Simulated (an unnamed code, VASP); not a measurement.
## One calculation of W, two programs

INCAR

```
SYSTEM = W
ALGO = Normal
EDIFF = 1E-6
ENCUT = 500
GGA = PE
GGA_COMPAT = .False.
ISIF = 2
ISMEAR = 0
LASPH = .True.
LCHARG = .False.
LREAL = .False.
LWAVE = .False.
NBANDS = 13
NELM = 120
PREC = Accurate
SIGMA = 0.1
```

Contents of KPOINTS:

```
k-points
0
Gamma
  18 18 18
  0 0 0
```

File POSCAR:

```
W
1.0
   -1.5758401129      1.5758401129      1.5758401129
    1.5758401129     -1.5758401129      1.5758401129
    1.5758401129      1.5758401129     -1.5758401129
W
1
Direct
    0.0000000000      0.0000000000      0.0000000000
```

Input for the unnamed code:

```yaml
crystal:
  lattice:
    - [-1.5758401129, 1.5758401129, 1.5758401129]
    - [1.5758401129, -1.5758401129, 1.5758401129]
    - [1.5758401129, 1.5758401129, -1.5758401129]
  atoms:
    - { symbol: W, position: [0.0, 0.0, 0.0] }
basis: {}
kpoints:
  mp_grid: { grid: [18, 18, 18] }
hamiltonian:
  xc: pbe
  pseudopotentials: { kind: all_electron, lapw: {} }
scf:
  occupations: { method: gaussian, width: 0.1 }
output:
  forces: true
  stress: true
  eigenvalues: true
```

Alike in both runs: task single point; functional PBE; k mesh 18 × 18 × 18; occupations gaussian, width 0.1 eV; no spin polarisation.

|  | VASP | unnamed code |
| --- | --- | --- |
| version | VASP 6.6.1 | unnamed code |
| potentials or method | VASP PAW PBE potentials, release 64 (W_sv), cutoff 500 eV | scalar-relativistic, all-electron LAPW |

|  | VASP | unnamed code | unnamed code less VASP |
| --- | --- | --- | --- |
| gap on the k mesh at the Fermi level (eV) | none | none | - |
| pressure (GPa) | 10.4 | 9.9 | -0.56 |

A gap of «none» marks a metal or a gap that the smearing closes. The unnamed code ran all-electron here, and VASP with PAW potentials.

Neither program's run includes spin-orbit coupling.

Cost of the runs:

- unnamed code: 28 s of wall time on 1 thread of an Intel Xeon at 2.3 GHz, started by `dft run input.yaml --threads 1 --pin off --max-ram 3072MiB --backend cpu --events-out ev --progress --plain --runs-dir out`.

Each run was timed once on a host shared with other jobs, which can slow it. A run may also have computed things that aren't shown. The unnamed code was a development build.
